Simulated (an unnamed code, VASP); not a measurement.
LiMgBN2: VASP beside the unnamed code

Contents of INCAR:

```
PREC = Accurate
ENCUT = 520
EDIFF = 1E-6
ISMEAR = 0
SIGMA = 0.01
LREAL = F
LASPH = T
NELM = 60
ALGO = Normal
ISIF = 2
LWAVE = F
LCHARG = T
GGA = PE
LELF = T
LVHAR = T
NBANDS = 17
```

KPOINTS

```
regular mesh
0
Gamma
  8 8 8
```

The input POSCAR:

```
LiMgBN2
1.0
   -1.9415178755      1.9415178755      4.5330430178
    1.9415178755     -1.9415178755      4.5330430178
    1.9415178755      1.9415178755     -4.5330430178
Li Mg B N
1 1 1 2
Direct
    0.2500000000      0.7500000000      0.5000000000
    0.7500000000      0.2500000000      0.5000000000
    0.5000000000      0.5000000000      0.0000000000
    0.6512286241      0.6512286241      0.0000000000
    0.3487713759      0.3487713759      0.0000000000
```

Input for the unnamed code:

```yaml
crystal:
  lattice:
    - [-1.9415178755, 1.9415178755, 4.5330430178]
    - [1.9415178755, -1.9415178755, 4.5330430178]
    - [1.9415178755, 1.9415178755, -4.5330430178]
  atoms:
    - { symbol: Li, position: [0.25, 0.75, 0.5] }
    - { symbol: Mg, position: [0.75, 0.25, 0.5] }
    - { symbol: B, position: [0.5, 0.5, 0.0] }
    - { symbol: "N", position: [0.6512286241, 0.6512286241, 0.0] }
    - { symbol: "N", position: [0.3487713759, 0.3487713759, 0.0] }
kpoints:
  mp_grid: { grid: [8, 8, 8] }
hamiltonian:
  xc: pbe
scf:
  occupations: { method: fixed }
  n_extra_bands: 5
output:
  forces: true
  stress: true
  eigenvalues: true
```

Alike in both runs: task single point; functional PBE; k mesh 8 × 8 × 8; no spin polarisation.

|  | VASP | unnamed code |
| --- | --- | --- |
| version | VASP 6.6.1 | unnamed code |
| potentials or method | VASP PAW PBE potentials, release 64 (Li_sv, Mg, B, N) | plane waves, PAW |
| plane-wave cutoff (eV) | 520 | 420 |
| occupations | gaussian, width 0.01 eV | fixed |
| valence electrons in the cell | 18 | 26 |

|  | VASP | unnamed code | unnamed code less VASP |
| --- | --- | --- | --- |
| gap on the k mesh at the Fermi level (eV) | 2.46 | 2.46 | +0.005 |
| rms of the force components (eV/Å) | 0.332 | 0.334 | +0.0024 |

Atom by atom the forces differ by 0.002 eV/Å (rms over components). VASP's potentials hold 18 valence electrons a cell and the unnamed code's 26, so a difference there can come from the potentials and not from the codes.

Noted on VASP's run: the cutoff is under 1.25 times that of the potentials, so the pressure is a little rough.

How long it took:

- unnamed code: 3.2 s of wall time on 2 threads of an Arm Neoverse V2, started by `dft run input.yaml --threads 2 --pin off --max-ram 3686MiB --backend cpu --events-out ev --progress --plain --runs-dir out`.

Each time is that of a single run on a host shared with other jobs, which can slow it. A time includes anything else that the run computed. The unnamed code was a development build.
